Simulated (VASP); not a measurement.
# Sc2Mo (Fm-3m) in VASP: a series of runs

Runs on Sc2Mo. Level: PBE. Tasks: single point.

Everything below comes from runs of VASP 6.6.1. Logs are shortened: lines on timing, memory, paths and dates and some standing lists are left out, and cuts for length are marked.

### Step 1. The cell of the first run

Symmetry: Fm-3m, No. 225, cubic system. The conventional cell has a = 6.499 Å, b = 6.499 Å, c = 6.499 Å, α = 90.00°, β = 90.00°, γ = 90.00°. Within 3.7 Å of Sc (site symmetry -43m) lie 4 Mo at 2.81 Å and 6 Sc at 3.25 Å. Mo (site symmetry m-3m) has 8 Sc at 2.81 Å within 3.7 Å.

The cell was generated, and may not be a known phase.

### Step 2. Single point, PBE

Input file INCAR:

```
ALGO     = Normal         # electronic algorithm
EDIFF    = 1E-6           # SCF threshold, eV
ENCUT    = 500            # plane-wave cutoff, eV
GGA      = PE             # functional
GGA_COMPAT= F            
ISIF     = 2              # what is computed and relaxed
ISMEAR   = 0              # smearing method
LASPH    = T              # aspherical terms in the spheres
LCHARG   = F              # write CHGCAR
LREAL    = F              # projectors in reciprocal space
LWAVE    = F              # write WAVECAR
NBANDS   = 25             # bands
NELM     = 120            # most SCF steps
PREC     = Accurate       # precision mode
SIGMA    = 0.1            # smearing width, eV
```

Input file KPOINTS:

```
k-points
0
Gamma
  6 6 6
```

Input file POSCAR:

```
Sc2Mo
1.0
    0.0000000000      3.2494853195      3.2494853195
    3.2494853195      0.0000000000      3.2494853195
    3.2494853195      3.2494853195      0.0000000000
Sc Mo
2 1
Direct
    0.2500000000      0.2500000000      0.2500000000
    0.7500000000      0.7500000000      0.7500000000
    0.0000000000      0.0000000000      0.0000000000
```

Potentials or basis: VASP PAW PBE potentials, release 64 (Sc_sv, Mo_sv).

The run is started by

```console
cat potpaw_PBE.64/Sc_sv/POTCAR potpaw_PBE.64/Mo_sv/POTCAR > POTCAR
mpirun -np 1 vasp_std > vasp.out
```

OUTCAR:

```text
EDIFF = 1E-6
   ENCUT = 500
   GGA = PE
   ISIF = 2
   ISMEAR = 0
   LASPH = T
   LREAL = F
   NELM = 120
   PREC = Accurate

 ion  position               nearest neighbor table
   1  0.250  0.250  0.250-   3 2.81   3 2.81   3 2.81   3 2.81   2 3.25   2 3.25   2 3.25   2 3.25
                             2 3.25   2 3.25
   2  0.750  0.750  0.750-   3 2.81   3 2.81   3 2.81   3 2.81   1 3.25   1 3.25   1 3.25   1 3.25
                             1 3.25   1 3.25
   3  0.000  0.000  0.000-   1 2.81   2 2.81   2 2.81   2 2.81   2 2.81   1 2.81   1 2.81   1 2.81

  LATTYP: Found a face centered cubic cell.
 ALAT       =     6.4989706390

  Lattice vectors:

 A1 = (   0.0000000000,   3.2494853195,   3.2494853195)
 A2 = (   3.2494853195,   0.0000000000,   3.2494853195)
 A3 = (   3.2494853195,   3.2494853195,   0.0000000000)

Analysis of symmetry for initial positions (statically):
=====================================================================
 Subroutine PRICEL returns:
 Original cell was already a primitive cell.

 Routine SETGRP: Setting up the symmetry group for a
 face centered cubic supercell.

 Subroutine GETGRP returns: Found 48 space group operations
 (whereof 48 operations were pure point group operations)
 out of a pool of 48 trial point group operations.

The static configuration has the point symmetry O_h .

Analysis of symmetry for dynamics (positions and initial velocities):
=====================================================================
 Subroutine PRICEL returns:
 Original cell was already a primitive cell.

 Routine SETGRP: Setting up the symmetry group for a
 face centered cubic supercell.

 Subroutine GETGRP returns: Found 48 space group operations
 (whereof 48 operations were pure point group operations)
 out of a pool of 48 trial point group operations.

The dynamic configuration has the point symmetry O_h .

 Subroutine INISYM returns: Found 48 space group operations
 (whereof 48 operations are pure point group operations),
 and found     1 'primitive' translations

----------------------------------------------------------------------------------------

                                     Primitive cell

  volume of cell :      68.6236

  direct lattice vectors                    reciprocal lattice vectors
     0.000000000  3.249485320  3.249485320    -0.153870521  0.153870521  0.153870521
     3.249485320  0.000000000  3.249485320     0.153870521 -0.153870521  0.153870521
     3.249485320  3.249485320  0.000000000     0.153870521  0.153870521 -0.153870521

[... 76 lines left out ...]
   EDIFF  = 0.1E-05   stopping-criterion for ELM
   LREAL  =      F    real-space projection
   EDIFFG = 0.1E-04   stopping-criterion for IOM
   NSW    =      0    number of steps for IOM
   IBRION =     -1    ionic relax: 0-MD 1-quasi-New 2-CG
   NFREE  =      0    steps in history (QN), initial steepest desc. (CG)
   ISIF   =      2    stress and relaxation
   ISYM   =      2    0-nonsym 1-usesym 2-fastsym
   POTIM  = 0.5000    time-step for ionic-motion
   TEBEG  =    0.0;   TEEND  =   0.0 temperature during run
   PSTRESS=    0.0 pullay stress
   NELECT =      36.0000    total number of electrons
   NUPDOWN=      -1.0000    fix difference up-down
   EMIN   =  10.00;   EMAX   =-10.00  energy-range for DOS
   EFERMI =   0.00;   METHOD = LEGACY
   ISMEAR =     0;   SIGMA  =   0.10  broadening in eV -4-tet -1-fermi 0-gaus
   EFERMI_NEDOS =   21; number of points for ismear=-14 and -15
   IALGO  =     38    algorithm
   IMIX   =      4    mixing-type and parameters
     AMIX     =   0.40;   BMIX     =  1.00
     AMIX_MAG =   1.60;   BMIX_MAG =  1.00
  volume/ion in A,a.u.               =      22.87       154.37
  Fermi-wavevector in a.u.,A,eV,Ry     =   1.320336  2.495073 23.718857  1.743287
  Thomas-Fermi vector in A             =   2.450169
   LORBIT       =      0    0 simple, 1 ext, 2 COOP (PROOUT), +10 PAW based schemes
   GGA     = PE    functional components
   LHFCALC =     F    Hartree Fock is set to
   AEXX    =    0.0000 exact exchange contribution
   IVDW    =     0    specifies the selected vdW correction
   LEPSILON=     F    determine dielectric tensor
   LRPA    =     F    only Hartree local field effects (RPA)
 non-spin polarized calculation
 Gauss-broadening in eV      SIGMA  =   0.10
  energy-cutoff  :      500.00
  volume of cell :       68.62
 maximum number of plane-waves:      1807
 NGX is ok and might be reduce to    36

 number of electron      35.9999993 magnetization

 Free energy of the ion-electron system (eV)
  ---------------------------------------------------
  ext. energy  EPLUGINS =         0.00000000
  ---------------------------------------------------
  free energy    TOTEN  =       -21.51574244 eV

  energy without entropy =      -21.50084167  energy(sigma->0) =      -21.50829206

 E-fermi :   4.7375     XC(G=0): -10.3455

 val. band max:        4.5508695994   @ k =   0.3333   0.3333   0.0000
 cond. band min:       4.7524596855   @ k =   0.5000   0.3333   0.0000
 fundamental gap:      0.2015900861
 Fermi energy:         4.7375217091

 k-point     1 :       0.0000    0.0000    0.0000
  band No.  band energies     occupation
      1     -54.6734      2.00000
      2     -44.0895      2.00000
      3     -44.0266      2.00000
      4     -28.8678      2.00000
      5     -28.8678      2.00000
      6     -28.8678      2.00000
[... 437 lines left out ...]
     24       7.7752      0.00000
     25       8.1148      0.00000

------------------------ aborting loop because EDIFF is reached ----------------------------------------

  FORCE on cell =-STRESS in cart. coord.  units (eV):
  Direction    XX          YY          ZZ          XY          YZ          ZX
  --------------------------------------------------------------------------------------
  -------------------------------------------------------------------------------------
  Total        0.0922346      0.0922346      0.0922346      0.0000000      0.0000000      0.0000000
  in kB        2.1534290      2.1534290      2.1534290      0.0000000      0.0000000      0.0000000
  external PRESSURE =       2.1534290 kB  Pullay stress =       0.0000000 kB

 VOLUME and BASIS-vectors are now :
 -----------------------------------------------------------------------------
  energy-cutoff  :      500.00
  volume of cell :       68.62
      direct lattice vectors                 reciprocal lattice vectors
     0.000000000  3.249485320  3.249485320    -0.153870521  0.153870521  0.153870521
     3.249485320  0.000000000  3.249485320     0.153870521 -0.153870521  0.153870521
     3.249485320  3.249485320  0.000000000     0.153870521  0.153870521 -0.153870521

 POSITION                                       TOTAL-FORCE (eV/Angst)
 -----------------------------------------------------------------------------------
      1.62474      1.62474      1.62474        -0.000000     -0.000000     -0.000000
      4.87423      4.87423      4.87423         0.000000      0.000000      0.000000
      0.00000      0.00000      0.00000         0.000000     -0.000000      0.000000
 -----------------------------------------------------------------------------------
    total drift:                                0.000000      0.000000      0.000000

  FREE ENERGIE OF THE ION-ELECTRON SYSTEM (eV)
  ---------------------------------------------------
  free  energy   TOTEN  =       -21.5157424416 eV

  energy  without entropy=      -21.5008416714  energy(sigma->0) =      -21.50829206
```

OSZICAR:

```text
N       E                     dE             d eps       ncg     rms          rms(c)
DAV:   1     0.591027393508E+03    0.59103E+03   -0.16603E+04   808   0.148E+03
DAV:   2     0.148123665225E+02   -0.57622E+03   -0.56857E+03   920   0.584E+02
DAV:   3    -0.225166604218E+02   -0.37329E+02   -0.36020E+02  1359   0.171E+02
DAV:   4    -0.237311972775E+02   -0.12145E+01   -0.11924E+01  1295   0.264E+01
DAV:   5    -0.237485891858E+02   -0.17392E-01   -0.17337E-01  1256   0.343E+00    0.108E+01
DAV:   6    -0.233244083993E+02    0.42418E+00   -0.33214E+01  1265   0.316E+01    0.121E+01
DAV:   7    -0.216371117956E+02    0.16873E+01   -0.11014E+01  1318   0.176E+01    0.370E+00
DAV:   8    -0.215260739308E+02    0.11104E+00   -0.95026E-01  1188   0.949E+00    0.147E+00
DAV:   9    -0.215269966836E+02   -0.92275E-03   -0.20111E-01  1150   0.486E+00    0.106E+00
DAV:  10    -0.215159503667E+02    0.11046E-01   -0.33181E-02  1176   0.186E+00    0.162E-01
DAV:  11    -0.215157584558E+02    0.19191E-03   -0.24987E-03  1366   0.485E-01    0.282E-02
DAV:  12    -0.215157466353E+02    0.11820E-04   -0.16063E-04  1192   0.719E-02    0.110E-02
DAV:  13    -0.215157431657E+02    0.34696E-05   -0.24918E-05  1230   0.371E-02    0.601E-03
DAV:  14    -0.215157424416E+02    0.72411E-06   -0.29665E-06   840   0.174E-02
   1 F= -.21515742E+02 E0= -.21508292E+02  d E =-.149008E-01
```

Wall time 42 s (1 thread of Intel Xeon (Emerald Rapids), shared host); peak memory 0.2 GiB.

Results:

- Free energy: -21.5157 eV
- Pressure: 0.2 GPa
- Band gap on the k mesh: zero (bands 18 and 19 overlap by 0.57 eV)

### Step 3. Single point, PBE

This run uses another cell than the first one, of 16.06 Å³/atom.

Input file INCAR:

```
PREC = Accurate ; ENCUT = 500
EDIFF = 1E-6 ; ISMEAR = 0
SIGMA = 0.1 ; LREAL = False
LASPH = True ; NELM = 120
ALGO = Normal ; ISIF = 2
LWAVE = False ; LCHARG = False
GGA = PE ; NBANDS = 25
GGA_COMPAT = False
```

Input file KPOINTS:

```
regular mesh
0
Gamma
  6 6 6
```

Input file POSCAR:

```
Sc2Mo
1.0
    0.0000000000      2.8879333700      2.8879333700
    2.8879333700      0.0000000000      2.8879333700
    2.8879333700      2.8879333700      0.0000000000
Sc Mo
2 1
Direct
    0.2500000000      0.2500000000      0.2500000000
    0.7500000000      0.7500000000      0.7500000000
    0.0000000000      0.0000000000      0.0000000000
```

Potentials or basis: VASP PAW PBE potentials, release 64 (Sc_sv, Mo_sv).

The run is started by

```console
cat potpaw_PBE.64/Sc_sv/POTCAR potpaw_PBE.64/Mo_sv/POTCAR > POTCAR
mpirun -np 1 vasp_std > vasp.out
```

Run time: 21 s. Hardware: 1 thread of Intel Xeon 8481C, shared host; peak memory 0.17 GiB.

Results (log left out):

| Quantity | Value |
| --- | --- |
| Free energy | -19.3278 eV |
| Pressure | 44.4 GPa |
| Band gap on the k mesh | zero (bands 18 and 19 overlap by 0.81 eV) |

Levels at points of the mesh, in eV from the Fermi level:
| k point | band 15 | band 16 | band 17 | band 18 | band 19 | band 20 | band 21 | band 22 |
| --- | --- | --- | --- | --- | --- | --- | --- | --- |
| (0.00, 0.00, 0.00) | -2.61 | -0.19 | -0.19 | -0.19 | 0.35 | 0.35 | 0.35 | 5.05 |
| (0.50, 0.00, 0.00) | -1.58 | -1.58 | -0.88 | -0.88 | -0.58 | 1.85 | 1.85 | 3.10 |
| (0.50, 0.50, 0.00) | -0.95 | -0.75 | -0.75 | -0.02 | 0.47 | 0.57 | 3.07 | 3.07 |

Caveat: the cell stands under pressure.

### Step 4. Single point, PBE

Input file INCAR:

```
SYSTEM = Sc2Mo
PREC = Accurate
ENCUT = 500
EDIFF = 1E-6
ISMEAR = 0
SIGMA = 0.1
LREAL = .FALSE.
LASPH = .TRUE.
NELM = 120
ALGO = Normal
ISIF = 2
LWAVE = .FALSE.
LCHARG = .FALSE.
GGA = PE
NBANDS = 25
GGA_COMPAT = .FALSE.
```

Input file KPOINTS:

```
regular mesh
0
G
  12 12 12
  0 0 0
```

Input file POSCAR:

```
Sc2Mo
1.0
    0.0000000000      3.2479707562      3.2479707562
    3.2479707562      0.0000000000      3.2479707562
    3.2479707562      3.2479707562      0.0000000000
Sc Mo
2 1
Direct
    0.2500000000      0.2500000000      0.2500000000
    0.7500000000      0.7500000000      0.7500000000
    0.0000000000      0.0000000000      0.0000000000
```

The run is started by

```console
cat potpaw_PBE.64/Sc_sv/POTCAR potpaw_PBE.64/Mo_sv/POTCAR > POTCAR
mpirun -np 1 vasp_std > vasp.out
```

Run time: 2.1 min. Hardware: 1 thread of Intel Xeon 8481C, shared host; peak memory 0.27 GiB.

It converged, with:

```yaml
Free_energy: -21.5121 eV
Pressure: 0.2 GPa
Band_gap_on_the_k_mesh: zero (bands 18 and 19 overlap by 0.57 eV)
```

Levels at points of the mesh, in eV from the Fermi level:
```
           k point  band 14  band 15  band 16  band 17  band 18  band 19  band 20  band 21  band 22  band 23
(0.00, 0.00, 0.00)    -1.32    -1.32    -0.29    -0.29    -0.29     0.47     0.47     0.47     3.63     3.63
(0.50, 0.00, 0.00)    -1.50    -0.84    -0.84    -0.43    -0.36    -0.36     1.31     1.31     2.51     2.51
(0.50, 0.50, 0.00)    -1.68    -1.35    -1.05    -0.28    -0.28     0.78     0.89     2.54     2.54     2.78
```

### Step 5. Overview

```tsv
cell	k mesh	gap on the mesh (eV)	pressure (GPa)
a = 4.595 Å, angles 60.0°, 3 atoms	6 × 6 × 6	none	0.2
a = 4.084 Å, angles 60.0°, 3 atoms	6 × 6 × 6	none	44.4
a = 4.593 Å, angles 60.0°, 3 atoms	12 × 12 × 12	none	0.2
```

Alike in all rows: task single point; level PBE; potentials or basis VASP PAW PBE potentials, release 64 (Sc_sv, Mo_sv); no spin polarisation; cutoff (eV) 500; smearing gaussian 0.1 eV.

Caveats: the cell stands under pressure (at least some runs).

Total energies depend on the potentials used, so only differences within one code and one set of settings carry meaning.

The gap in the log of VASP goes by the Fermi energy; the results here count the filled bands.